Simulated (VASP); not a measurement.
Here is a VASP 6.6.1 calculation.

File INCAR:

```
SYSTEM = AlGa2P3
PREC = Accurate
ENCUT = 520
EDIFF = 1E-7
ISMEAR = 0
SIGMA = 0.1
LREAL = .False.
LASPH = .True.
NELM = 60
ALGO = Normal
ISIF = 2
LWAVE = .False.
LCHARG = .False.
GGA = PE
NBANDS = 56
```

Contents of KPOINTS:

```
Automatic mesh
0
Gamma
  6 6 1
  0 0 0
```

File POSCAR:

```
AlGa2P3
1.0
    3.8831226976      0.0000000289      0.0000000000
   -1.9415613738      3.3628828877      0.0000000000
    0.0000000000      0.0000000000     19.1776966000
Al Ga P
2 4 6
Direct
    0.6666666667      0.3333333333      0.8329960000
    0.3333333333      0.6666666667      0.3329960000
    0.6666666667      0.3333333333      0.1667810000
    0.6666666667      0.3333333333      0.5000740000
    0.3333333333      0.6666666667      0.0000740000
    0.3333333333      0.6666666667      0.6667810000
    0.6666666667      0.3333333333      0.2916070000
    0.6666666667      0.3333333333      0.6247880000
    0.6666666667      0.3333333333      0.9577540000
    0.3333333333      0.6666666667      0.1247880000
    0.3333333333      0.6666666667      0.4577540000
    0.3333333333      0.6666666667      0.7916070000
```

Potentials or basis: VASP PAW PBE potentials, release 64 (Al, Ga_d, P).

Launch:

```sh
$ cat potpaw_PBE.64/Al/POTCAR potpaw_PBE.64/Ga_d/POTCAR potpaw_PBE.64/P/POTCAR > POTCAR
$ mpirun -np 1 vasp_std > vasp.out
```

Question: What does it give for the pressure?

Answer: 0.0 GPa.

Question: Predict the largest force.

Answer: 0.007 eV/Å.

Question: Estimate the band gap on the k mesh.

Answer: 1.42 eV (least direct gap 1.54 eV).

Forces on the atoms (eV/Å):
```
Al   0.000  0.000 -0.002
Al   0.000  0.000 -0.002
Ga   0.000  0.000 -0.002
Ga   0.000  0.000 -0.002
Ga   0.000  0.000 -0.002
Ga   0.000  0.000 -0.002
P    0.000  0.000  0.007
P    0.000  0.000  0.002
P    0.000  0.000 -0.003
P    0.000  0.000  0.002
P    0.000  0.000 -0.003
P    0.000  0.000  0.007
```

A k mesh can miss the band edges.

Cost: a run of the PBE single point behind this (12 atoms in its input) took 2.8 min of wall time on one MPI rank of AMD EPYC 7R13 (Zen 3). The host was shared with other jobs, which can slow a run.
